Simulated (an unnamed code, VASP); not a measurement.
**Mg3BiSb: VASP beside the unnamed code**

The input POSCAR:

```
Mg3BiSb
1.0
    4.6618183103      0.0000000000      0.0000000000
   -2.3309091552      4.0372530846      0.0000000000
    0.0000000000      0.0000000000      7.3945466943
Mg Sb Bi
3 1 1
Direct
    0.0000000000      0.0000000000      0.0049908370
    0.3333333333      0.6666666667      0.3643664175
    0.6666666667      0.3333333333      0.6270938858
    0.6666666667      0.3333333333      0.2280596406
    0.3333333333      0.6666666667      0.7754892191
```

INCAR.step1

```
ALGO     = Normal         # electronic algorithm
EDIFF    = 1E-4           # SCF threshold, eV
ENCUT    = 520            # plane-wave cutoff, eV
GGA      = PE             # functional
ISMEAR   = -1             # smearing method
LASPH    = True           # aspherical terms in the spheres
LCHARG   = False          # write CHGCAR
LREAL    = False          # projectors in reciprocal space
LWAVE    = True           # write WAVECAR
NBANDS   = 21             # bands
NELM     = 100            # most SCF steps
PREC     = Accurate       # precision mode
SIGMA    = 0.02           # smearing width, eV
```

File INCAR.step2:

```
ALGO     = Normal         # electronic algorithm
EDIFF    = 1E-6           # SCF threshold, eV
ENCUT    = 520            # plane-wave cutoff, eV
ISIF     = 2              # what is computed and relaxed
ISMEAR   = -1             # smearing method
ISTART   = 1            
LASPH    = True           # aspherical terms in the spheres
LCHARG   = True           # write CHGCAR
LELF     = True           # ELF
LMIXTAU  = True         
LREAL    = False          # projectors in reciprocal space
LVHAR    = True         
LWAVE    = False          # write WAVECAR
METAGGA  = R2SCAN         # meta-GGA
NBANDS   = 21             # bands
NELM     = 100            # most SCF steps
PREC     = Accurate       # precision mode
SIGMA    = 0.02           # smearing width, eV
```

File KPOINTS:

```
k-points
0
Gamma
  6 6 4
```

Input for the unnamed code:

```yaml
crystal:
  lattice:
    - [4.6618183103, 0.0, 0.0]
    - [-2.3309091552, 4.0372530846, 0.0]
    - [0.0, 0.0, 7.3945466943]
  atoms:
    - { symbol: Mg, position: [0.0, 0.0, 0.004990837] }
    - { symbol: Mg, position: [0.3333333333, 0.6666666667, 0.3643664175] }
    - { symbol: Mg, position: [0.6666666667, 0.3333333333, 0.6270938858] }
    - { symbol: Sb, position: [0.6666666667, 0.3333333333, 0.2280596406] }
    - { symbol: Bi, position: [0.3333333333, 0.6666666667, 0.7754892191] }
kpoints:
  mp_grid: { grid: [6, 6, 4] }
hamiltonian:
  xc: r2scan
scf:
  occupations: { method: fermi_dirac, width: 0.02 }
  n_extra_bands: 5
output:
  forces: true
  stress: true
  eigenvalues: true
```

Alike in both runs: task single point; functional r2SCAN; k mesh 6 × 6 × 4; occupations fermi-dirac, width 0.02 eV; no spin polarisation.

```csv
,VASP,unnamed code
version,VASP 6.6.1,unnamed code
potentials or method,"VASP PAW PBE potentials, release 64 (Mg, Sb, Bi_d)","plane waves, PAW"
plane-wave cutoff (eV),520,500
valence electrons in the cell,26,60
```

|  | VASP | unnamed code | unnamed code less VASP |
| --- | --- | --- | --- |
| pressure (GPa) | -1.4 | -1.3 | +0.12 |
| traceless stress, the component that is largest in VASP (GPa) | 0.06 | 0.05 | -0.014 |
| rms of the force components (eV/Å) | 0.023 | 0.023 | -0.0001 |

VASP's potentials were made for PBE, not for r2SCAN. Atom by atom the forces differ by 0.006 eV/Å (rms over components). VASP's potentials hold 26 valence electrons a cell and the unnamed code's 60, so a difference there can come from the potentials and not from the codes.

Spin-orbit coupling is off throughout.

Cost of the runs:

|  | VASP | unnamed code |
| --- | --- | --- |
| wall time | not given | 11 s |
| run on | 1 core | 2 threads |
| processor | virtual AMD Turin | Arm Neoverse V1 |
| launch command | `mpirun -np 1 vasp_std > vasp.out` | `dft run input.yaml --threads 2 --pin off --max-ram 3686MiB --backend cpu --events-out ev --progress --plain --runs-dir out` |

Each time is that of a single run on a host shared with other jobs, which can slow it. A run may also have computed things that aren't shown. The unnamed code was a development build. These times show the scale of the cost.
